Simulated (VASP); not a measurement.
Write the native input for VASP 6.6.1 that does the following.

```yaml
Task: relaxation of the atoms
Functional: PBE
Potentials_or_basis: VASP PAW PBE potentials, release 64 (Si, Ti_sv)
Cutoff: 520 eV
k_mesh: 2 × 2 × 2
Occupations: gaussian, width 0.02 eV
Spin: no spin polarisation
Dipole_correction: no
Further_INCAR_settings: LREAL = Auto; ALGO = Normal; EDIFF = 1e-06; IBRION = 2; EDIFFG = -0.03; NSW = 80
```

The structure of TiSi16 (a cell with a defect) lies in POSCAR:

```
TiSi16
1.0
    0.0000000000      5.4300000000      5.4300000000
    5.4300000000      0.0000000000      5.4300000000
    5.4300000000      5.4300000000      0.0000000000
Si Ti
16 1
Direct
    0.0000000000      0.0000000000      0.0000000000
    0.1250000000      0.1250000000      0.1250000000
    0.0000000000      0.0000000000      0.5000000000
    0.1250000000      0.1250000000      0.6250000000
    0.0000000000      0.5000000000      0.0000000000
    0.1250000000      0.6250000000      0.1250000000
    0.0000000000      0.5000000000      0.5000000000
    0.1250000000      0.6250000000      0.6250000000
    0.5000000000      0.0000000000      0.0000000000
    0.6250000000      0.1250000000      0.1250000000
    0.5000000000      0.0000000000      0.5000000000
    0.6250000000      0.1250000000      0.6250000000
    0.5000000000      0.5000000000      0.0000000000
    0.6250000000      0.6250000000      0.1250000000
    0.5000000000      0.5000000000      0.5000000000
    0.6250000000      0.6250000000      0.6250000000
    0.3827200300     -0.1231335000      0.3645639300
```

One way to write it, as run:

INCAR

```
SYSTEM = TiSi16
PREC = Accurate
ENCUT = 520
EDIFF = 1E-6
ISMEAR = 0
SIGMA = 0.02
LREAL = Auto
LASPH = .True.
NELM = 100
ALGO = Normal
ISIF = 2
LWAVE = .False.
LCHARG = .False.
GGA = PE
IBRION = 2
NSW = 80
EDIFFG = -0.03
```

KPOINTS

```
regular mesh
0
Gamma
  2 2 2
  0 0 0
```

Potentials or basis: VASP PAW PBE potentials, release 64 (Si, Ti_sv).

Launch:

```console
$ cat potpaw_PBE.64/Si/POTCAR potpaw_PBE.64/Ti_sv/POTCAR > POTCAR
$ mpirun -np 1 vasp_std > vasp.out
```

It gave:

```yaml
Energy_gained_by_relaxing: 25.3 meV/atom
Ionic_steps: 8
Pressure_after_relaxing: 4.0 GPa
Largest_force_after_relaxing: 0.021 eV/Å
Band_gap_on_the_k_mesh: zero (bands 38 and 39 overlap by 0.42 eV)
```

Caveat: the k points lie up to 0.50 Å⁻¹ apart.

It took 21 min on 1 thread of Oxide Virtual Turin-like Processor, with other jobs on the host, peak memory 0.52 GiB.
